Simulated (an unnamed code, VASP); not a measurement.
**In3Se: VASP beside the unnamed code**

File INCAR:

```
PREC     = Accurate       # precision mode
ENCUT    = 520            # plane-wave cutoff, eV
EDIFF    = 1E-7           # SCF threshold, eV
ISMEAR   = 0              # smearing method
SIGMA    = 0.15           # smearing width, eV
LREAL    = F              # projectors in reciprocal space
LASPH    = T              # aspherical terms in the spheres
NELM     = 100            # most SCF steps
ALGO     = Normal         # electronic algorithm
ISIF     = 2              # what is computed and relaxed
LWAVE    = F              # write WAVECAR
LCHARG   = F              # write CHGCAR
GGA      = PS             # functional
IVDW     = 12             # dispersion correction
NBANDS   = 30             # bands
```

Contents of KPOINTS:

```
Automatic mesh
0
Gamma
  12 12 12
```

Contents of POSCAR:

```
In3Se
1.0
    4.8432464260      0.0000000000      0.0000000000
    0.0000000000      4.8432464260      0.0000000000
    0.0000000000      0.0000000000      4.1167594621
In Se
3 1
Direct
    0.0000000000      0.5000000000      0.5000000000
    0.5000000000      0.0000000000      0.5000000000
    0.5000000000      0.5000000000      0.0000000000
    0.0000000000      0.0000000000      0.0000000000
```

Input for the unnamed code:

```yaml
crystal:
  lattice:
    - [4.843246426, 0.0, 0.0]
    - [0.0, 4.843246426, 0.0]
    - [0.0, 0.0, 4.1167594621]
  atoms:
    - { symbol: In, position: [0.0, 0.5, 0.5] }
    - { symbol: In, position: [0.5, 0.0, 0.5] }
    - { symbol: In, position: [0.5, 0.5, 0.0] }
    - { symbol: Se, position: [0.0, 0.0, 0.0] }
basis:
  ecutwfc: 420
kpoints:
  mp_grid: { grid: [12, 12, 12] }
hamiltonian:
  xc: pbesol
  dispersion: d3bj
scf:
  occupations: { method: gaussian, width: 0.15 }
output:
  forces: true
  stress: true
  eigenvalues: true
```

Alike in both runs: task single point; functional PBEsol; dispersion D3(BJ); k mesh 12 × 12 × 12; occupations gaussian, width 0.15 eV; no spin polarisation.

|  | VASP | unnamed code |
| --- | --- | --- |
| version | VASP 6.6.1 | unnamed code |
| potentials or method | VASP PAW PBE potentials, release 64 (In_d, Se) | scalar-relativistic, plane waves, PAW |
| plane-wave cutoff (eV) | 520 | 420 |
| valence electrons in the cell | 45 | 55 |

```csv
,VASP,unnamed code,unnamed code less VASP
gap on the k mesh at the Fermi level (eV),none,none,-
pressure (GPa),-0.5,-0.5,+0.01
```

VASP's potentials were made for PBE, not for PBEsol. A gap of «none» marks a metal or a gap that the smearing closes. VASP's potentials hold 45 valence electrons a cell and the unnamed code's 55, so a difference there can come from the potentials and not from the codes.

How long it took:

- unnamed code: 16 s of wall time on 1 thread of an Intel Xeon 6975P-C (Granite Rapids), started by `dft run input.yaml --threads 1 --pin off --max-ram 2560MiB --backend cpu --events-out ev --progress --plain --runs-dir out`.

Each run was timed once on a shared host, so it is rough. A run may also have computed things that aren't shown. The unnamed code was a development build. These times show the scale of the cost.
